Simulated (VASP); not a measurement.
Input of a VASP 6.6.1 run:

The input INCAR:

```
ALGO     = Normal         # electronic algorithm
EDIFF    = 1E-7           # SCF threshold, eV
EDIFFG   = -0.002         # ionic threshold
ENCUT    = 600            # plane-wave cutoff, eV
GGA      = CA             # functional
GGA_COMPAT= False        
IBRION   = 2              # ionic algorithm
ISIF     = 3              # what is computed and relaxed
ISMEAR   = 0              # smearing method
LASPH    = True           # aspherical terms in the spheres
LCHARG   = False          # write CHGCAR
LREAL    = False          # projectors in reciprocal space
LWAVE    = False          # write WAVECAR
NELM     = 120            # most SCF steps
NELMIN   = 4            
NSW      = 80             # ionic steps
PREC     = Accurate       # precision mode
SIGMA    = 0.01           # smearing width, eV
```

File KPOINTS:

```
k-points
0
Gamma
  8 8 5
```

Contents of POSCAR:

```
BN
1.0
    2.5360000000      0.0000000000      0.0000000000
   -1.2680000000      2.1962404240      0.0000000000
    0.0000000000      0.0000000000      4.1990000000
B N
2 2
Direct
    0.6666666667      0.3333333333      0.0000000000
    0.3333333333      0.6666666667      0.5000000000
    0.6666666667      0.3333333333      0.3750000000
    0.3333333333      0.6666666667      0.8750000000
```

Potentials or basis: VASP PAW LDA potentials, release 64 (B, N).

Run with:

```bash
$ cat potpaw_LDA.64/B/POTCAR potpaw_LDA.64/N/POTCAR > POTCAR
$ mpirun -np 1 vasp_std > vasp.out
```

(1) Predict the relaxed volume.

(2) Estimate the band gap on the k mesh.

(3) Estimate the relaxed cell.

## Answers

(1) 5.76 Å³/atom.

(2) 5.24 eV (least direct gap 8.27 eV).

(3) a = 2.525 Å, b = 2.525 Å, c = 4.177 Å, α = 90.00°, β = 90.00°, γ = 120.00°.

Timing: the LDA cell relaxation behind this (4 atoms in its input) needed 23 s of wall time on one MPI rank of Intel Xeon 8481C. The host was shared with other jobs, which can slow a run.
